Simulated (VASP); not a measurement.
Zn12S11F (a cell with a defect): single point with PBE

Zn12S11F (a cell with a defect):

```
Zn S F
1.0
     5.73405    3.31056    0.00000
    -5.73405    3.31056    0.00000
     0.00000    0.00000   12.52000
Zn S F
12 11 1
Direct
  0.99768 0.99768 0.99690
  0.33333 0.66899 0.99690
  0.66899 0.33333 0.99690
  0.00188 0.00188 0.50427
  0.33333 0.66479 0.50427
  0.66479 0.33333 0.50427
  0.33333 0.33333 0.21632
  0.66667 0.00000 0.25028
  0.00000 0.66667 0.25028
  0.33333 0.99795 0.75058
  0.66872 0.66872 0.75058
  0.99795 0.33333 0.75058
  0.99603 0.99603 0.18756
  0.33333 0.67064 0.18756
  0.67064 0.33333 0.18756
  0.00330 0.00330 0.68747
  0.33333 0.66337 0.68747
  0.66337 0.33333 0.68747
  0.66667 0.00000 0.43739
  0.00000 0.66667 0.43739
  0.33333 0.00089 0.93753
  0.66578 0.66578 0.93753
  0.00089 0.33333 0.93753
  0.33333 0.33333 0.46537
```

```
Program                : VASP 6.6.1
Task                   : single point
Functional             : PBE
Potentials or basis    : VASP PAW PBE potentials, release 64 (Zn, S, F)
Cutoff                 : 520 eV
k mesh                 : 3 × 3 × 2
Occupations            : fermi-dirac, width 0.01 eV
Spin                   : no spin polarisation
Dipole correction      : no
Charge                 : 1
Further INCAR settings : LREAL = Auto; ALGO = Normal; EDIFF = 1e-06; NBANDS = 126; NELECT = 216.0
```

```
Largest force : 0.019 eV/Å
```

Forces on the atoms (eV/Å):
```
Zn   0.000 -0.001  0.007
Zn  -0.001  0.001  0.007
Zn   0.001  0.001  0.007
Zn   0.000 -0.009 -0.005
Zn  -0.008  0.005 -0.005
Zn   0.008  0.005 -0.005
Zn   0.000  0.000  0.016
Zn   0.000  0.000  0.009
Zn   0.000  0.000  0.009
Zn  -0.002  0.001  0.001
Zn   0.000 -0.002  0.001
Zn   0.002  0.001  0.001
S    0.000 -0.010 -0.016
S   -0.009  0.005 -0.016
S    0.009  0.005 -0.016
S    0.000  0.003  0.003
S    0.002 -0.001  0.003
S   -0.002 -0.001  0.003
S    0.000  0.000  0.002
S    0.000  0.000  0.002
S   -0.002  0.001 -0.001
S    0.000 -0.002 -0.001
S    0.002  0.001 -0.001
F    0.000  0.000 -0.002
```

Levels at points of the mesh, in eV from the Fermi level:
```tsv
k point	band 106	band 107	band 108	band 109	band 110	band 111
(0.00, 0.00, 0.00)	-0.50	-0.23	-0.23	1.30	2.57	3.19
(0.00, 0.00, 0.50)	-0.61	-0.25	-0.25	1.76	2.52	2.99
```

Wall time 16 min on 1 thread of Intel(R) Xeon(R) Platinum 8259CL CPU @ 2.50GHz (Skylake/Cascade Lake), with other jobs on the host, peak memory 0.64 GiB.

Caveat: the cell carries a net charge on a neutralising background, which shifts energy and pressure; the cell is charged against a uniform background, so pressure and absolute levels hang on convention.
